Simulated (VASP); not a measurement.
# Na (P6/mmm) in VASP: notebook

The runs below take Na through single point, with BLYP.

Program: VASP 6.6.1. These are calculated values, not measurements. Logs are shortened: lines on timing, memory, paths and dates and some standing lists are left out, and cuts for length are marked.

**1. The cell of the first run**

Symmetry: P6/mmm, No. 191, hexagonal system. The conventional cell has a = 6.036 Å, b = 6.036 Å, c = 3.586 Å, α = 90.00°, β = 90.00°, γ = 120.00°. Na (site symmetry 6/mmm) has 14 Na at 3.59 to 3.92 Å within 4.7 Å. Within 4.6 Å of Na (site symmetry -6m2) lie 11 Na at 3.48 to 3.92 Å.

This isn't the form of Na at room conditions, which is bcc.

**2. Single point, BLYP**

INCAR reads:

```
  PREC = Accurate
  ENCUT = 520
  EDIFF = 1E-6
  ISMEAR = -1
  SIGMA = 0.1
  LREAL = False
  LASPH = True
  NELM = 100
  ALGO = Normal
  ISIF = 2
  LWAVE = False
  LCHARG = False
  GGA = B5
  ALDAX = 1.0
  AGGAX = 1.0
  AGGAC = 1.0
  ALDAC = 0.0
  NBANDS = 18
```

KPOINTS reads:

```
regular mesh
0
Gamma
  6 6 9
```

POSCAR reads:

```
Na
1.0
    6.0359657841      0.0000000000      0.0000000000
   -3.0179828921      5.2272997054      0.0000000000
    0.0000000000      0.0000000000      3.5862310319
Na
3
Direct
    1.0000000000      0.0000000000      0.0000000000
    0.3333333333      0.6666666667      0.5000000000
    0.6666666667      0.3333333333      0.5000000000
```

Potentials or basis: VASP PAW PBE potentials, release 64 (Na_pv).

Run with:

```console
cat potpaw_PBE.64/Na_pv/POTCAR > POTCAR
mpirun -np 1 vasp_std > vasp.out
```

OUTCAR:

```text
PREC = Accurate
   ENCUT = 520
   EDIFF = 1E-6
   ISMEAR = -1
   LREAL = False
   LASPH = True
   NELM = 100
   ISIF = 2
   GGA = B5

 ion  position               nearest neighbor table
   1  0.000  0.000  0.000-
   2  0.333  0.667  0.500-
   3  0.667  0.333  0.500-

  LATTYP: Found a hexagonal cell.
 ALAT       =     6.0359657841
 C/A-ratio  =     0.5941436980

  Lattice vectors:

 A1 = (   6.0359657841,   0.0000000000,   0.0000000000)
 A2 = (  -3.0179828921,   5.2272997054,   0.0000000000)
 A3 = (   0.0000000000,   0.0000000000,   3.5862310319)

Analysis of symmetry for initial positions (statically):
=====================================================================
 Subroutine PRICEL returns:
 Original cell was already a primitive cell.

 Routine SETGRP: Setting up the symmetry group for a
 hexagonal supercell.

 Subroutine GETGRP returns: Found 24 space group operations
 (whereof 24 operations were pure point group operations)
 out of a pool of 24 trial point group operations.

The static configuration has the point symmetry D_6h.

Analysis of symmetry for dynamics (positions and initial velocities):
=====================================================================
 Subroutine PRICEL returns:
 Original cell was already a primitive cell.

 Routine SETGRP: Setting up the symmetry group for a
 hexagonal supercell.

 Subroutine GETGRP returns: Found 24 space group operations
 (whereof 24 operations were pure point group operations)
 out of a pool of 24 trial point group operations.

The dynamic configuration has the point symmetry D_6h.

 Subroutine INISYM returns: Found 24 space group operations
 (whereof 24 operations are pure point group operations),
 and found     1 'primitive' translations

----------------------------------------------------------------------------------------

                                     Primitive cell

  volume of cell :     113.1521

  direct lattice vectors                    reciprocal lattice vectors
     6.035965784  0.000000000  0.000000000     0.165673570  0.095651680  0.000000000
    -3.017982892  5.227299705  0.000000000     0.000000000  0.191303361  0.000000000
     0.000000000  0.000000000  3.586231032     0.000000000  0.000000000  0.278844277

  length of vectors
     6.035965784  6.035965784  3.586231032     0.191303361  0.191303361  0.278844277

  position of ions in fractional coordinates (direct lattice)
     0.000000000  0.000000000  0.000000000
     0.333333333  0.666666667  0.500000000
     0.666666667  0.333333333  0.500000000

  ion indices of the primitive-cell ions
   primitive index   ion index
                 1           1
                 2           2
                 3           3

----------------------------------------------------------------------------------------

 KPOINTS: regular mesh

Automatic generation of k-mesh.
 Grid dimensions read from file:
 generate k-points for:    6    6    9

 Generating k-lattice:

  Cartesian coordinates                     Fractional coordinates (reciprocal lattice)
     0.027612262  0.015941947  0.000000000     0.166666667  0.000000000  0.000000000
     0.000000000  0.031883893  0.000000000     0.000000000  0.166666667  0.000000000
     0.000000000  0.000000000  0.030982697     0.000000000  0.000000000  0.111111111

  Length of vectors
     0.031883893  0.031883893  0.030982697

  Shift w.r.t. Gamma in fractional coordinates (k-lattice)
     0.000000000  0.000000000  0.000000000

 Subroutine IBZKPT returns following result:
 ===========================================

 Found     35 irreducible k-points:

 Following reciprocal coordinates:
            Coordinates               Weight
  0.000000  0.000000  0.000000      1.000000
  0.166667  0.000000  0.000000      6.000000
  0.333333  0.000000  0.000000      6.000000
  0.500000  0.000000  0.000000      3.000000
  0.166667  0.166667  0.000000      6.000000
  0.333333  0.166667  0.000000     12.000000
[... 16 lines left out ...]
  0.166667  0.000000  0.333333     12.000000
  0.333333  0.000000  0.333333     12.000000
 [... further k-points ...]
   k-points           NKPTS =     35   k-points in BZ     NKDIM =     35   number of bands    NBANDS=     18
   number of dos      NEDOS =    301   number of ions     NIONS =      3
   total plane-waves  NPLWV =  64512
   dimension x,y,z NGX =    48 NGY =   48 NGZ =   28
   dimension x,y,z NGXF=    96 NGYF=   96 NGZF=   56
   ions per type =               3
   NGX,Y,Z   is equivalent  to a cutoff of  13.22, 13.22, 12.98 a.u.
   NGXF,Y,Z  is equivalent  to a cutoff of  26.44, 26.44, 25.96 a.u.
 SYSTEM =  unknown system
   PREC   = accura    normal or accurate (medium, high low for compatibility)
   ISTART =      0    job   : 0-new  1-cont  2-samecut
   ICHARG =      2    charge: 1-file 2-atom 10-const
   ISPIN  =      1    spin polarized calculation?
   LNONCOLLINEAR =      F non collinear calculations
   LSORBIT =      F    spin-orbit coupling
   LASPH  =      T    aspherical Exc in radial PAW
   ENCUT  =  520.0 eV  38.22 Ry    6.18 a.u.  11.22 11.22  6.67*2*pi/ulx,y,z
   NELM   =    100;   NELMIN=  2; NELMDL= -5     # of ELM steps
   EDIFF  = 0.1E-05   stopping-criterion for ELM
   LREAL  =      F    real-space projection
   EDIFFG = 0.1E-04   stopping-criterion for IOM
   NSW    =      0    number of steps for IOM
   IBRION =     -1    ionic relax: 0-MD 1-quasi-New 2-CG
   NFREE  =      0    steps in history (QN), initial steepest desc. (CG)
   ISIF   =      2    stress and relaxation
   ISYM   =      2    0-nonsym 1-usesym 2-fastsym
   POTIM  = 0.5000    time-step for ionic-motion
   TEBEG  =    0.0;   TEEND  =   0.0 temperature during run
   PSTRESS=    0.0 pullay stress
   NELECT =      21.0000    total number of electrons
   NUPDOWN=      -1.0000    fix difference up-down
   EMIN   =  10.00;   EMAX   =-10.00  energy-range for DOS
   EFERMI =   0.00;   METHOD = LEGACY
   ISMEAR =    -1;   SIGMA  =   0.10  broadening in eV -4-tet -1-fermi 0-gaus
   EFERMI_NEDOS =   21; number of points for ismear=-14 and -15
   IALGO  =     38    algorithm
   IMIX   =      4    mixing-type and parameters
     AMIX     =   0.40;   BMIX     =  1.00
     AMIX_MAG =   1.60;   BMIX_MAG =  1.00
  volume/ion in A,a.u.               =      37.72       254.53
  Fermi-wavevector in a.u.,A,eV,Ry     =   0.933814  1.764653 11.864401  0.872009
  Thomas-Fermi vector in A             =   2.060555
   LORBIT       =      0    0 simple, 1 ext, 2 COOP (PROOUT), +10 PAW based schemes
   GGA     = B5    functional components
   LHFCALC =     F    Hartree Fock is set to
   AEXX    =    0.0000 exact exchange contribution
   IVDW    =     0    specifies the selected vdW correction
   LEPSILON=     F    determine dielectric tensor
   LRPA    =     F    only Hartree local field effects (RPA)
 non-spin polarized calculation
  energy-cutoff  :      520.00
  volume of cell :      113.15
 maximum number of plane-waves:      3081
 NGX is ok and might be reduce to    48

 number of electron      21.0000015 magnetization

 Free energy of the ion-electron system (eV)
  ---------------------------------------------------
  ext. energy  EPLUGINS =         0.00000000
  ---------------------------------------------------
  free energy    TOTEN  =        -2.79489958 eV

  energy without entropy =       -2.74177036  energy(sigma->0) =       -2.76833497

 E-fermi :   0.7035     XC(G=0):  -6.0789

 val. band max:        0.6759867973   @ k =   0.1667   0.1667   0.0000
 cond. band min:       0.7488065641   @ k =   0.3333   0.1667   0.3333
 fundamental gap:      0.0728197668
 Fermi energy:         0.7035412123

 k-point     1 :       0.0000    0.0000    0.0000
  band No.  band energies     occupation
      1     -24.6670      2.00000
      2     -24.6670      2.00000
      3     -24.6432      2.00000
      4     -24.6431      2.00000
      5     -24.6431      2.00000
      6     -24.6382      2.00000
[... 10 lines left out ...]
     17       8.7672      0.00000
     18       8.9464      0.00000

 k-point     2 :       0.1667    0.0000    0.0000
  band No.  band energies     occupation
      1     -24.6679      2.00000
      2     -24.6661      2.00000
      3     -24.6438      2.00000
      4     -24.6429      2.00000
      5     -24.6423      2.00000
      6     -24.6385      2.00000
[... 10 lines left out ...]
     17       8.8950      0.00000
     18       9.0611      0.00000

 k-point     3 :       0.3333    0.0000    0.0000
  band No.  band energies     occupation
      1     -24.6694      2.00000
      2     -24.6631      2.00000
      3     -24.6463      2.00000
      4     -24.6421      2.00000
      5     -24.6407      2.00000
      6     -24.6393      2.00000
[... 10 lines left out ...]
     17       8.3814      0.00000
     18       8.7163      0.00000

 k-point     4 :       0.5000    0.0000    0.0000
  band No.  band energies     occupation
      1     -24.6701      2.00000
      2     -24.6607      2.00000
      3     -24.6487      2.00000
      4     -24.6415      2.00000
      5     -24.6400      2.00000
      6     -24.6399      2.00000
[... 10 lines left out ...]
     17       7.1028      0.00000
     18       8.9312      0.00000

 k-point     5 :       0.1667    0.1667    0.0000
  band No.  band energies     occupation
      1     -24.6689      2.00000
      2     -24.6640      2.00000
      3     -24.6458      2.00000
      4     -24.6423      2.00000
      5     -24.6409      2.00000
      6     -24.6390      2.00000
[... 10 lines left out ...]
     17       8.4177      0.00000
     18       9.1511      0.00000

 k-point     6 :       0.3333    0.1667    0.0000
  band No.  band energies     occupation
      1     -24.6699      2.00000
      2     -24.6603      2.00000
      3     -24.6497      2.00000
      4     -24.6415      2.00000
      5     -24.6398      2.00000
      6     -24.6397      2.00000
[... 10 lines left out ...]
     17       8.1684      0.00000
     18       8.9559      0.00000

 k-point     7 :       0.3333    0.3333    0.0000
  band No.  band energies     occupation
      1     -24.6700      2.00000
      2     -24.6553      2.00000
      3     -24.6553      2.00000
      4     -24.6407      2.00000
      5     -24.6407      2.00000
      6     -24.6390      2.00000
[... 10 lines left out ...]
     17       9.2632      0.00000
     18       9.4428      0.00000

 k-point     8 :       0.0000    0.0000    0.1111
  band No.  band energies     occupation
      1     -24.6667      2.00000
      2     -24.6667      2.00000
      3     -24.6465      2.00000
      4     -24.6427      2.00000
      5     -24.6427      2.00000
      6     -24.6414      2.00000
[... 10 lines left out ...]
     17       6.6270      0.00000
     18      11.1679      0.00000
[... 229 lines left out ...]
     17       6.7128      0.00000
     18       7.4062      0.00000

 k-point    20 :       0.3333    0.1667    0.2222
  band No.  band energies     occupation
      1     -24.6685      2.00000
      2     -24.6589      2.00000
      3     -24.6533      2.00000
      4     -24.6512      2.00000
      5     -24.6485      2.00000
      6     -24.6387      2.00000
[... 10 lines left out ...]
     17       6.9156      0.00000
     18       7.2827      0.00000

 k-point    21 :       0.3333    0.3333    0.2222
  band No.  band energies     occupation
      1     -24.6690      2.00000
      2     -24.6541      2.00000
      3     -24.6541      2.00000
      4     -24.6520      2.00000
      5     -24.6520      2.00000
      6     -24.6381      2.00000
[... 10 lines left out ...]
     17       6.2367      0.00000
     18       6.2750      0.00000

 k-point    22 :       0.0000    0.0000    0.3333
  band No.  band energies     occupation
      1     -24.6647      2.00000
      2     -24.6647      2.00000
      3     -24.6644      2.00000
      4     -24.6583      2.00000
      5     -24.6404      2.00000
      6     -24.6404      2.00000
[... 10 lines left out ...]
     17       4.9221      0.00000
     18       7.5327      0.00000

 k-point    23 :       0.1667    0.0000    0.3333
  band No.  band energies     occupation
      1     -24.6653      2.00000
      2     -24.6642      2.00000
      3     -24.6636      2.00000
      4     -24.6586      2.00000
      5     -24.6417      2.00000
      6     -24.6398      2.00000
[... 10 lines left out ...]
     17       6.0514      0.00000
     18       6.4018      0.00000

 k-point    24 :       0.3333    0.0000    0.3333
  band No.  band energies     occupation
      1     -24.6664      2.00000
      2     -24.6634      2.00000
      3     -24.6609      2.00000
      4     -24.6595      2.00000
      5     -24.6447      2.00000
      6     -24.6387      2.00000
[... 10 lines left out ...]
     17       6.4025      0.00000
     18       6.4845      0.00000

 [... further k-points ...]

------------------------ aborting loop because EDIFF is reached ----------------------------------------

  FORCE on cell =-STRESS in cart. coord.  units (eV):
  Direction    XX          YY          ZZ          XY          YZ          ZX
  --------------------------------------------------------------------------------------
  -------------------------------------------------------------------------------------
  Total       -0.0111019     -0.0111019     -0.0095809      0.0000000      0.0000000      0.0000000
  in kB       -0.1571971     -0.1571971     -0.1356609      0.0000000      0.0000000      0.0000000
  external PRESSURE =      -0.1500183 kB  Pullay stress =       0.0000000 kB

 VOLUME and BASIS-vectors are now :
 -----------------------------------------------------------------------------
  energy-cutoff  :      520.00
  volume of cell :      113.15
      direct lattice vectors                 reciprocal lattice vectors
     6.035965784  0.000000000  0.000000000     0.165673570  0.095651680  0.000000000
    -3.017982892  5.227299705  0.000000000     0.000000000  0.191303361  0.000000000
     0.000000000  0.000000000  3.586231032     0.000000000  0.000000000  0.278844277

 POSITION                                       TOTAL-FORCE (eV/Angst)
 -----------------------------------------------------------------------------------
      0.00000      0.00000      0.00000        -0.000000      0.000000      0.000000
     -0.00000      3.48487      1.79312         0.000000      0.000000      0.000000
      3.01798      1.74243      1.79312        -0.000000      0.000000     -0.000000
 -----------------------------------------------------------------------------------
    total drift:                               -0.000000      0.000000     -0.000000

  FREE ENERGIE OF THE ION-ELECTRON SYSTEM (eV)
  ---------------------------------------------------
  free  energy   TOTEN  =        -2.7948995754 eV

  energy  without entropy=       -2.7417703648  energy(sigma->0) =       -2.76833497
```

Wall time 34 s (1 thread of Intel Xeon 8481C, shared host); peak memory 0.25 GiB.

Results:

```yaml
Free_energy: -2.7949 eV
Pressure: 0.0 GPa
Band_gap_on_the_k_mesh: zero (an odd number of electrons rules out a gap without spin polarisation)
```

Caveat: the PAW data sets were made with another functional, which shifts forces and pressure a little.

[end of part 1 of 2]

The gap in the log of VASP goes by the Fermi energy; the results here count the filled bands.